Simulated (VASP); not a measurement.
# Si33C31 (a cell with a defect) in VASP: further runs

The runs below take Si33C31 (a cell with a defect) through single point, with PBEsol.

Program: VASP 6.6.1. These are calculated values, not measurements. Logs are shortened: lines on timing, memory, paths and dates and some standing lists are left out, and cuts for length are marked.

## (1) The cell of the first run

The cell holds a defect, 64 atoms: a = 8.714 Å, b = 8.714 Å, c = 8.714 Å, α = 90.00°, β = 90.00°, γ = 90.00°.

## (2) Single point, PBEsol, collinear spin

Input file INCAR:

```
SYSTEM = Si33C31
PREC     = Accurate       ! precision mode
ENCUT    = 520            ! plane-wave cutoff, eV
EDIFF    = 1E-6           ! SCF threshold, eV
ISMEAR   = -1             ! smearing method
SIGMA    = 0.05           ! smearing width, eV
LREAL    = Auto         
LASPH    = .TRUE.         ! aspherical terms in the spheres
NELM     = 200            ! most SCF steps
ALGO     = Normal         ! electronic algorithm
ISIF     = 2              ! what is computed and relaxed
LWAVE    = .FALSE.        ! write WAVECAR
LCHARG   = .TRUE.         ! write CHGCAR
ISPIN    = 2              ! spin polarisation
MAGMOM   = 0 0 0 0 0 0 0 0.2 0.2 0 0 0 0 0 0 0 0.2 0 0 0 0 0 0 0 0.2 0 0 0 0 0 0 0 0.2 0 0 0 0 0 0 0 0 0 0 0 0 0 0 0 0 0 0 0 0 0 0 0 0 0 0 0 0 0 0 0 ! initial moments
LORBIT   = 11             ! projections on sites
GGA      = PS             ! functional
LELF     = .TRUE.         ! ELF
LVHAR    = .TRUE.       
NBANDS   = 170            ! bands
NELECT   = 255.0        
ISYM     = -1           
GGA_COMPAT= .FALSE.
```

Input file KPOINTS:

```
explicit points
1
Reciprocal
  0.25000000   0.25000000   0.25000000 1
```

Input file POSCAR:

```
Si33C31
1.0
    8.7137060000      0.0000000000      0.0000000000
    0.0000000000      8.7137060000      0.0000000000
    0.0000000000      0.0000000000      8.7137060000
Si C
33 31
Direct
    0.0004580000      0.0004020000      0.0002630000
    0.0032270000      0.0033340000      0.4995760000
    0.0028470000      0.4993420000      0.0024990000
    0.0018520000      0.4991100000      0.5005960000
    0.4995540000      0.0031740000      0.0027250000
    0.4991510000      0.0027680000      0.4998340000
    0.5007090000      0.4998390000      0.0006930000
    0.4811170000      0.4812760000      0.4805140000
    0.6234980000      0.6216260000      0.6261630000
    0.2500680000      0.2501110000      0.0000490000
    0.2469280000      0.2471060000      0.4991890000
    0.2477040000      0.7518950000      0.0023520000
    0.2493190000      0.7500550000      0.4994990000
    0.7513520000      0.2472030000      0.0028880000
    0.7503510000      0.2495080000      0.4997400000
    0.7504800000      0.7500050000      0.0008120000
    0.7692090000      0.7720190000      0.4824700000
    0.2498850000      0.0004910000      0.2496570000
    0.2469540000      0.0037170000      0.7503890000
    0.2474950000      0.4992050000      0.2471110000
    0.2492420000      0.4994060000      0.7493250000
    0.7512190000      0.0032640000      0.2471700000
    0.7504410000      0.0025240000      0.7507590000
    0.7492540000      0.4991010000      0.2486670000
    0.7707110000      0.4819990000      0.7674730000
    0.0003900000      0.2500060000      0.2497710000
    0.0036740000      0.2468900000      0.7504610000
    0.0027500000      0.7518970000      0.2475020000
    0.0018060000      0.7499320000      0.7507650000
    0.4992660000      0.2474020000      0.2468680000
    0.4997790000      0.2494230000      0.7498900000
    0.4992400000      0.7494980000      0.2486990000
    0.4827100000      0.7728760000      0.7666340000
    0.1253140000      0.1251760000      0.1252180000
    0.1252560000      0.1249810000      0.6251330000
    0.1251250000      0.6247270000      0.1252480000
    0.1255340000      0.6254400000      0.6251360000
    0.6250250000      0.1249070000      0.1253920000
    0.6254460000      0.1257220000      0.6251570000
    0.6254030000      0.6254270000      0.1250070000
    0.3749720000      0.3750460000      0.1245510000
    0.3694280000      0.3693090000      0.6252360000
    0.3750710000      0.8758080000      0.1252610000
    0.3692770000      0.8819450000      0.6240850000
    0.8759150000      0.3749110000      0.1255390000
    0.8821760000      0.3685830000      0.6247510000
    0.8754630000      0.8755270000      0.1253140000
    0.8803390000      0.8805350000      0.6267870000
    0.3744550000      0.1255020000      0.3741650000
    0.3749320000      0.1254580000      0.8755990000
    0.3692510000      0.6254750000      0.3690610000
    0.3717520000      0.6245170000      0.8784690000
    0.8757530000      0.1251710000      0.3749050000
    0.8763750000      0.1252380000      0.8760400000
    0.8782330000      0.6238430000      0.3724060000
    0.8815000000      0.6260170000      0.8810280000
    0.1251280000      0.3747820000      0.3744330000
    0.1257880000      0.3748620000      0.8756600000
    0.1252020000      0.8757230000      0.3749850000
    0.1253870000      0.8759690000      0.8755840000
    0.6254880000      0.3692470000      0.3691320000
    0.6250740000      0.3696410000      0.8804630000
    0.6237350000      0.8798720000      0.3711150000
    0.6265220000      0.8813110000      0.8806370000
```

Potentials or basis: VASP PAW PBE potentials, release 64 (Si, C).

Started as:

```
cat potpaw_PBE.64/Si/POTCAR potpaw_PBE.64/C/POTCAR > POTCAR
mpirun -np 1 vasp_std > vasp.out
```

OUTCAR:

```text
SYSTEM = Si33C31
   PREC = Accurate
   ENCUT = 520
   EDIFF = 1E-6
   ISMEAR = -1
   LREAL = Auto
   LASPH = .TRUE.
   NELM = 200
   ISIF = 2
   ISPIN = 2
   LORBIT = 11
   GGA = PS
   NELECT = 255.0
   ISYM = -1

 ion  position               nearest neighbor table
   1  0.000  0.000  0.000-  54 1.88  60 1.88  34 1.88  47 1.89  28 3.05  12 3.05  14 3.06  22 3.06
                            27 3.06  19 3.06  18 3.07  26 3.08  10 3.08  23 3.08  29 3.08  16 3.08
   2  0.003  0.003  0.500-  35 1.86  48 1.88  53 1.88  59 1.88  17 2.87  11 3.00  27 3.05  19 3.05
                            26 3.06  18 3.06  15 3.08  13 3.08  28 3.10  23 3.11  22 3.11  29 3.11
   3  0.003  0.499  0.002-  56 1.86  36 1.86  58 1.88  45 1.88  25 2.88  20 3.01  10 3.06  26 3.06
                            12 3.07  28 3.07  21 3.08  24 3.08  29 3.10  16 3.10  14 3.10  27 3.11
   4  0.002  0.499  0.501-  57 1.88  37 1.88  46 1.88  55 1.89  21 3.06  11 3.06  13 3.07  20 3.08
                            25 3.08  26 3.08  29 3.09  15 3.09  27 3.09  24 3.11  28 3.12  17 3.13
   5  0.500  0.003  0.003-  38 1.86  64 1.87  50 1.88  43 1.88  33 2.88  30 3.01  14 3.06  22 3.06
                            10 3.06  18 3.06  31 3.08  32 3.08  23 3.10  12 3.10  16 3.11  19 3.11
   6  0.499  0.003  0.500-  49 1.88  39 1.88  44 1.89  63 1.89  11 3.06  31 3.06  30 3.07  15 3.07
                            33 3.07  18 3.08  23 3.09  13 3.10  19 3.10  17 3.10  32 3.11  22 3.11
   7  0.501  0.500  0.001-  41 1.88  40 1.88  62 1.89  52 1.89  24 3.06  32 3.07  30 3.07  20 3.08
                            16 3.08  10 3.08  31 3.09  21 3.10  14 3.10  12 3.11  25 3.11  33 3.14
   8  0.481  0.481  0.481-  51 1.86  61 1.86  42 1.87   9 2.16  20 2.88  30 2.88  11 2.89  24 3.09
                            32 3.09  13 3.10  21 3.10  15 3.10  31 3.10
   9  0.623  0.622  0.626-  25 2.15   8 2.16  33 2.18  17 2.21
[... 77 lines left out ...]
  63  0.624  0.880  0.371-  17 1.85  22 1.89   6 1.89  32 1.90
  64  0.627  0.881  0.881-  33 1.86   5 1.87  23 1.89  16 1.89

IMPORTANT INFORMATION: All symmetrisations will be switched off!
NOSYMM: (Re-)initialisation of all symmetry stuff for point group C_1.

----------------------------------------------------------------------------------------

                                     Primitive cell

  volume of cell :     661.6201

  direct lattice vectors                    reciprocal lattice vectors
     8.713706000  0.000000000  0.000000000     0.114761733  0.000000000  0.000000000
     0.000000000  8.713706000  0.000000000     0.000000000  0.114761733  0.000000000
     0.000000000  0.000000000  8.713706000     0.000000000  0.000000000  0.114761733

  length of vectors
     8.713706000  8.713706000  8.713706000     0.114761733  0.114761733  0.114761733

  position of ions in fractional coordinates (direct lattice)
     0.000458000  0.000402000  0.000263000
     0.003227000  0.003334000  0.499576000
     0.002847000  0.499342000  0.002499000
     0.001852000  0.499110000  0.500596000
     0.499554000  0.003174000  0.002725000
     0.499151000  0.002768000  0.499834000
[... 56 lines left out ...]
     0.623735000  0.879872000  0.371115000
     0.626522000  0.881311000  0.880637000

  ion indices of the primitive-cell ions
   primitive index   ion index
                 1           1
                 2           2
                 3           3
                 4           4
                 5           5
                 6           6
[... 56 lines left out ...]
                63          63
                64          64

----------------------------------------------------------------------------------------

 KPOINTS: explicit points

Read explicit list of k-points.

 Found      1 k-points:

 Following reciprocal coordinates:
            Coordinates               Weight
  0.250000  0.250000  0.250000      1.000000
   k-points           NKPTS =      1   k-points in BZ     NKDIM =      1   number of bands    NBANDS=    170
   number of dos      NEDOS =    301   number of ions     NIONS =     64
   total plane-waves  NPLWV = 343000
   dimension x,y,z NGX =    70 NGY =   70 NGZ =   70
   dimension x,y,z NGXF=   140 NGYF=  140 NGZF=  140
   ions per type =              33  31
   NGX,Y,Z   is equivalent  to a cutoff of  13.36, 13.36, 13.36 a.u.
   NGXF,Y,Z  is equivalent  to a cutoff of  26.71, 26.71, 26.71 a.u.
[... 25 lines left out ...]
   ISMEAR =    -1;   SIGMA  =   0.05  broadening in eV -4-tet -1-fermi 0-gaus
   EFERMI_NEDOS =   21; number of points for ismear=-14 and -15
   IALGO  =     38    algorithm
   IMIX   =      4    mixing-type and parameters
     AMIX     =   0.40;   BMIX     =  1.00
     AMIX_MAG =   1.60;   BMIX_MAG =  1.00
  volume/ion in A,a.u.               =      10.34        69.76
  Fermi-wavevector in a.u.,A,eV,Ry     =   1.191385  2.251390 19.312073  1.419397
  Thomas-Fermi vector in A             =   2.327447
   LORBIT       =     11    0 simple, 1 ext, 2 COOP (PROOUT), +10 PAW based schemes
   GGA     = PS    functional components
   LHFCALC =     F    Hartree Fock is set to
   AEXX    =    0.0000 exact exchange contribution
   IVDW    =     0    specifies the selected vdW correction
   LEPSILON=     F    determine dielectric tensor
   LRPA    =     F    only Hartree local field effects (RPA)
 spin polarized calculation
  energy-cutoff  :      520.00
  volume of cell :      661.62
 maximum number of plane-waves:     17779
 NGX is ok and might be reduce to    64

 number of electron     254.9999970 magnetization       0.8199043

 Free energy of the ion-electron system (eV)
  ---------------------------------------------------
  ext. energy  EPLUGINS =         0.00000000
  ---------------------------------------------------
  free energy    TOTEN  =      -509.89449384 eV

  energy without entropy =     -509.83315599  energy(sigma->0) =     -509.86382491

 E-fermi :   8.5653     XC(G=0): -11.5224

 val. band max:        8.4633233616   @ k =   0.2500   0.2500   0.2500
 cond. band min:       8.6331246448   @ k =   0.2500   0.2500   0.2500
 fundamental gap:      0.1698012833
 Fermi energy:         8.5653418064

 spin component 1

 k-point     1 :       0.2500    0.2500    0.2500
  band No.  band energies     occupation
      1      -6.9765      1.00000
      2      -6.2269      1.00000
      3      -6.2168      1.00000
      4      -6.0723      1.00000
      5      -5.4555      1.00000
      6      -5.4488      1.00000
[... 131 lines left out ...]
    138      12.3657      0.00000
    139      12.3690      0.00000
 Fermi energy:         8.5653418064

 spin component 2

 k-point     1 :       0.2500    0.2500    0.2500
  band No.  band energies     occupation
      1      -6.9630      1.00000
      2      -6.2094      1.00000
      3      -6.2025      1.00000
      4      -6.0618      1.00000
      5      -5.4368      1.00000
      6      -5.4337      1.00000
[... 131 lines left out ...]
    138      12.3799      0.00000
    139      12.3824      0.00000
 [bands above 139 left out]

------------------------ aborting loop because EDIFF is reached ----------------------------------------

  FORCE on cell =-STRESS in cart. coord.  units (eV):
  Direction    XX          YY          ZZ          XY          YZ          ZX
  --------------------------------------------------------------------------------------
  -------------------------------------------------------------------------------------
  Total       10.3067359     11.9960722      8.5844034     -5.3129552     -2.6745607     -0.2496151
  in kB       24.9587609     29.0496528     20.7879658    -12.8658364     -6.4767082     -0.6044673
  external PRESSURE =      24.9321265 kB  Pullay stress =       0.0000000 kB

 VOLUME and BASIS-vectors are now :
 -----------------------------------------------------------------------------
  energy-cutoff  :      520.00
  volume of cell :      661.62
      direct lattice vectors                 reciprocal lattice vectors
     8.713706000  0.000000000  0.000000000     0.114761733  0.000000000  0.000000000
     0.000000000  8.713706000  0.000000000     0.000000000  0.114761733  0.000000000
     0.000000000  0.000000000  8.713706000     0.000000000  0.000000000  0.114761733

 POSITION                                       TOTAL-FORCE (eV/Angst)
 -----------------------------------------------------------------------------------
      0.00399      0.00350      0.00229         0.000684     -0.020938      0.012372
      0.02812      0.02905      4.35316        -0.032508     -0.045640      0.008506
      0.02481      4.35112      0.02178         0.027225     -0.009270      0.040609
      0.01614      4.34910      4.36205        -0.005162      0.056030     -0.055059
      4.35297      0.02766      0.02374         0.002473     -0.015929      0.012739
      4.34946      0.02412      4.35541         0.037291     -0.021446     -0.028864
[... 56 lines left out ...]
      5.43504      7.66695      3.23379        -0.024997      0.069421     -0.056717
      5.45933      7.67948      7.67361         0.005599      0.014821     -0.010586
 -----------------------------------------------------------------------------------
    total drift:                                0.021743      0.038383      0.005248

  FREE ENERGIE OF THE ION-ELECTRON SYSTEM (eV)
  ---------------------------------------------------
  free  energy   TOTEN  =      -509.8944938379 eV

  energy  without entropy=     -509.8331559894  energy(sigma->0) =     -509.86382491

 total charge

# of ion       s       p       d       tot
------------------------------------------
    1        0.707   0.974   0.000   1.682
    2        0.710   0.982   0.000   1.692
    3        0.710   0.986   0.000   1.696
    4        0.707   0.968   0.000   1.675
    5        0.710   0.984   0.000   1.695
    6        0.707   0.968   0.000   1.675
[... 56 lines left out ...]
   63        0.838   1.691   0.000   2.528
   64        0.837   1.704   0.000   2.541
--------------------------------------------------
tot         49.430  85.338   0.000 134.768

 magnetization (x)

# of ion       s       p       d       tot
------------------------------------------
    1       -0.000   0.001   0.000   0.001
    2        0.001   0.004   0.000   0.005
    3       -0.000   0.000   0.000   0.000
    4       -0.000  -0.000   0.000  -0.001
    5        0.000   0.002   0.000   0.002
    6       -0.000  -0.000   0.000  -0.001
[... 56 lines left out ...]
   63        0.001   0.029   0.000   0.030
   64        0.000   0.007   0.000   0.007
--------------------------------------------------
tot          0.013   0.452   0.000   0.466
```

Wall time 5.8 min (1 thread of Intel Xeon 6975P-C (Granite Rapids), shared host); peak memory 0.98 GiB.

What came out:

| Quantity | Value |
| --- | --- |
| Free energy | -509.8945 eV |
| Largest force | 0.255 eV/Å |
| Net moment | 0.82 μB per cell |
| Site moments | Si +0.00, +0.01, -0.00, +0.10, +0.04, +0.02 (each value once); C +0.00, +0.01, +0.03, +0.02, -0.00, +0.04 (each value once) μB |
| Valence electrons inside the program's atomic spheres | Si 1.68, 1.69, 1.70, 1.67, 1.76, 1.96, 1.75 (each value once); C 2.53, 2.58, 2.56, 2.57, 2.54, 2.51 (each value once) |

Forces in eV/Å, atoms in the order of the input:
```
Si   0.001 -0.021  0.012
Si  -0.033 -0.046  0.009
Si   0.027 -0.009  0.041
Si  -0.005  0.056 -0.055
Si   0.002 -0.016  0.013
Si   0.037 -0.021 -0.029
Si  -0.026  0.029  0.002
Si   0.000 -0.007  0.023
Si   0.031  0.185 -0.173
Si   0.006 -0.010  0.012
Si   0.023  0.017 -0.011
Si   0.010 -0.079  0.004
Si  -0.017 -0.018 -0.018
Si   0.021 -0.016  0.027
Si  -0.028 -0.024 -0.034
Si  -0.012  0.010  0.022
Si  -0.075 -0.204  0.097
Si   0.009 -0.021  0.010
Si  -0.005 -0.013  0.075
Si  -0.019  0.007 -0.014
Si   0.025  0.018  0.013
Si  -0.027 -0.034  0.018
Si   0.011 -0.031 -0.013
Si   0.024  0.038  0.035
Si   0.028 -0.054  0.169
Si  -0.004 -0.006  0.006
Si   0.016 -0.025  0.103
Si  -0.024 -0.107  0.023
Si  -0.003  0.024 -0.028
Si   0.004 -0.004  0.001
Si  -0.010 -0.001 -0.013
Si   0.023  0.008  0.015
Si   0.003 -0.154  0.127
C   -0.002  0.018 -0.012
C    0.004  0.022 -0.035
C    0.006  0.042 -0.012
C    0.001  0.000  0.012
C    0.001  0.024 -0.019
C    0.002  0.009  0.013
C    0.004 -0.002 -0.008
C   -0.002 -0.011  0.005
C   -0.005 -0.012 -0.011
C   -0.008  0.015 -0.003
C    0.018 -0.006 -0.063
C   -0.010 -0.007 -0.018
C   -0.062  0.061 -0.047
C   -0.001  0.016 -0.015
C    0.048  0.062  0.023
C   -0.014  0.003  0.004
C   -0.010  0.004 -0.007
C    0.001  0.014  0.012
C   -0.037  0.070  0.024
C    0.009  0.017 -0.004
C   -0.011  0.032 -0.023
C    0.080  0.039 -0.091
C   -0.036 -0.004 -0.047
C    0.005 -0.016  0.005
C   -0.021 -0.005 -0.021
C    0.014  0.022 -0.003
C    0.004  0.011 -0.017
C    0.004 -0.014  0.007
C    0.021  0.043 -0.052
C   -0.025  0.069 -0.057
C    0.006  0.015 -0.011
```

Levels at points of the mesh, in eV from the Fermi level:
Spin up:
```csv
k point,band 126,band 127,band 128,band 129,band 130,band 131
"(0.25, 0.25, 0.25)",-0.69,-0.17,-0.14,1.62,1.82,1.83
```
Spin down:
| k point | band 124 | band 125 | band 126 | band 127 | band 128 | band 129 | band 130 | band 131 |
| --- | --- | --- | --- | --- | --- | --- | --- | --- |
| (0.25, 0.25, 0.25) | -0.78 | -0.77 | -0.65 | -0.10 | 0.07 | 1.63 | 1.83 | 1.84 |

Caveat: the cell carries a net charge on a neutralising background, which shifts energy and pressure; the cell is charged against a uniform background, so pressure and absolute levels hang on convention; the PAW data sets were made with another functional, which shifts forces and pressure a little.

(Part 1 of 2 ends here.)
